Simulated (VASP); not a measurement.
Set up this calculation in VASP 6.6.1, as the native input.

| Item | Value |
| --- | --- |
| Task | single point |
| Functional | PBE |
| Potentials or basis | VASP PAW PBE potentials, release 64 (Ba_sv, O) |
| Cutoff | 600 eV |
| k mesh | 8 × 8 × 8 |
| Occupations | gaussian, width 0.01 eV |
| Spin | no spin polarisation |
| Dipole correction | no |
| Further INCAR settings | ALGO = Normal; EDIFF = 1e-06; NBANDS = 15 |

The structure of BaO lies in POSCAR:

```
BaO
1.0
    0.0000000000      2.7719428467      2.7719428467
    2.7719428467      0.0000000000      2.7719428467
    2.7719428467      2.7719428467      0.0000000000
Ba O
1 1
Direct
    0.0000000000      0.0000000000      0.0000000000
    0.5000000000      0.5000000000      0.5000000000
```

One way to write it, as run:

INCAR

```
ALGO = Normal
EDIFF = 1E-6
ENCUT = 600
GGA = PE
GGA_COMPAT = False
ISIF = 2
ISMEAR = 0
LASPH = True
LCHARG = True
LELF = True
LREAL = False
LVHAR = True
LWAVE = False
NBANDS = 15
NELM = 120
PREC = Accurate
SIGMA = 0.01
```

KPOINTS

```
k-points
0
Gamma
  8 8 8
```

Potentials or basis: VASP PAW PBE potentials, release 64 (Ba_sv, O).

The run is started by

```console
$ cat potpaw_PBE.64/Ba_sv/POTCAR potpaw_PBE.64/O/POTCAR > POTCAR
$ mpirun -np 1 vasp_std > vasp.out
```

Results of the run:

```yaml
Pressure: 2.8 GPa
Band_gap_on_the_k_mesh: 1.98 eV
```

Caveat: spin-orbit coupling is left out, which moves the levels of the heavy elements.

It took 28 s on 1 thread of Intel Xeon 8259CL, with other jobs on the host, peak memory 0.19 GiB.
